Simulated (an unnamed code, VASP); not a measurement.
## Au in VASP and in the unnamed code

Contents of INCAR:

```
SYSTEM = Au
PREC = Accurate
ENCUT = 520
EDIFF = 1E-7
ISMEAR = -1
SIGMA = 0.05
LREAL = .False.
LASPH = .True.
NELM = 100
ALGO = Normal
ISIF = 2
LWAVE = .False.
LCHARG = .False.
LDIPOL = .True.
IDIPOL = 3
DIPOL = 0.5 0.5 0.500
NBANDS = 36
```

File KPOINTS:

```
regular mesh
0
Gamma
  13 13 1
  0 0 0
```

File POSCAR:

```
Au
1.0
    2.8626073071      0.0000000000      0.0000000000
   -1.4313036535      2.4790906490      0.0000000000
    0.0000000000      0.0000000000     25.3492000000
Au
5
Direct
    0.8333333333      0.1666666667      0.3153937010
    0.1666666667      0.8333333333      0.4081121168
    0.5000000000      0.5000000000      0.5000000010
    0.8333333333      0.1666666667      0.5918878817
    0.1666666667      0.8333333333      0.6846062996
```

Input for the unnamed code:

```yaml
crystal:
  lattice:
    - [2.8626073071, 0.0, 0.0]
    - [-1.4313036535, 2.479090649, 0.0]
    - [0.0, 0.0, 25.3492]
  atoms:
    - { symbol: Au, position: [0.8333333333, 0.1666666667, 0.315393701] }
    - { symbol: Au, position: [0.1666666667, 0.8333333333, 0.4081121168] }
    - { symbol: Au, position: [0.5, 0.5, 0.500000001] }
    - { symbol: Au, position: [0.8333333333, 0.1666666667, 0.5918878817] }
    - { symbol: Au, position: [0.1666666667, 0.8333333333, 0.6846062996] }
  periodic: [true, true, false]
kpoints:
  mp_grid: { grid: [13, 13, 1] }
scf:
  occupations: { method: fermi_dirac, width: 0.05 }
hamiltonian:
  xc: lda
  pseudopotentials: { kind: all_electron, lapw: { basis_error: 0.001 } }
output:
  forces: true
  stress: true
  eigenvalues: true
```

Alike in both runs: task single point; functional LDA; k mesh 13 × 13 × 1; occupations fermi-dirac, width 0.05 eV; no spin polarisation.

|  | VASP | unnamed code |
| --- | --- | --- |
| version | VASP 6.6.1 | unnamed code |
| potentials or method | VASP PAW LDA potentials, release 64 (Au), cutoff 520 eV | all-electron LAPW, scalar-relativistic |

The unnamed code gave:

* rms of the force components (eV/Å): 0.001

Task: Which values does VASP return?

Result: rms of the force components (eV/Å): 0.009.

LDA's correlation is that of Perdew and Zunger in VASP and of Perdew and Wang (1992) in the unnamed code. Atom by atom the forces differ by 0.008 eV/Å (rms over components). The unnamed code ran all-electron here, and VASP with PAW potentials. The unnamed code's warnings: slab cell height set.

Neither program's run includes spin-orbit coupling.

Cost of the runs:

|  | VASP | unnamed code |
| --- | --- | --- |
| wall time | not given | 103 s |
| run on | 1 core | 2 threads |
| processor | AMD EPYC 9R45 (Zen 5) | Arm Neoverse V2 |
| launch command | `mpirun -np 1 vasp_std > vasp.out` | `dft run input.yaml --threads 2 --pin off --max-ram 4096MiB --backend cpu --events-out ev --progress --plain --runs-dir out` |

Each run was timed once on a shared host, so it is rough. A run may also have computed things that aren't shown. The unnamed code was a development build. These times show the scale of the cost.
